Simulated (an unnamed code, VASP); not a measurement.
# One calculation of H2Os3, two programs

```
H Os
1.0
     2.84287    0.00000    0.00000
     0.00000    4.92399    0.00000
     0.00000    0.00000    7.04116
H Os
4 6
Direct
  0.50000 0.16667 0.19254
  0.00000 0.66667 0.19254
  0.50000 0.16667 0.80746
  0.00000 0.66667 0.80746
  0.50000 0.50000 0.32097
  0.00000 0.00000 0.32097
  0.50000 0.50000 0.67903
  0.00000 0.00000 0.67903
  0.00000 0.33333 0.00000
  0.50000 0.83333 0.00000
```

Alike in both runs: task single point; functional PBE; k mesh 8 × 4 × 4; occupations gaussian, width 0.2 eV; no spin polarisation.

```csv
,VASP,unnamed code
version,VASP 6.6.1,unnamed code
potentials or method,"VASP PAW PBE potentials, release 64 (H, Os_sv_GW)","scalar-relativistic, plane waves, PAW"
plane-wave cutoff (eV),560,420
valence electrons in the cell,100,100
```

The unnamed code gave:

```
gap on the k mesh at the Fermi level (eV)                     : none
pressure (GPa)                                                : 0.2
traceless stress, the component that is largest in VASP (GPa) : -0.08
rms of the force components (eV/Å)                            : 0.073
```

Which values does VASP return?

gap on the k mesh at the Fermi level (eV): none; pressure (GPa): -1.0; traceless stress, the component that is largest in VASP (GPa): -0.10; rms of the force components (eV/Å): 0.068.

Atom by atom the forces differ by 0.005 eV/Å (rms over components). A gap of «none» marks a metal or a gap that the smearing closes. The functional is the same, so the differences come from potentials, cutoffs and numerics.

Spin-orbit coupling is off throughout.

Run times:

- unnamed code: 11 s of wall time on 1 thread of an Intel Xeon Platinum 8559C (Emerald Rapids), started by `dft run input.yaml --threads 1 --pin off --max-ram 2560MiB --backend cpu --events-out ev --progress --plain --runs-dir out`.

Each time is that of a single run on a host shared with other jobs, which can slow it. A run may also have computed things that aren't shown. The unnamed code was a development build. These times show the scale of the cost.
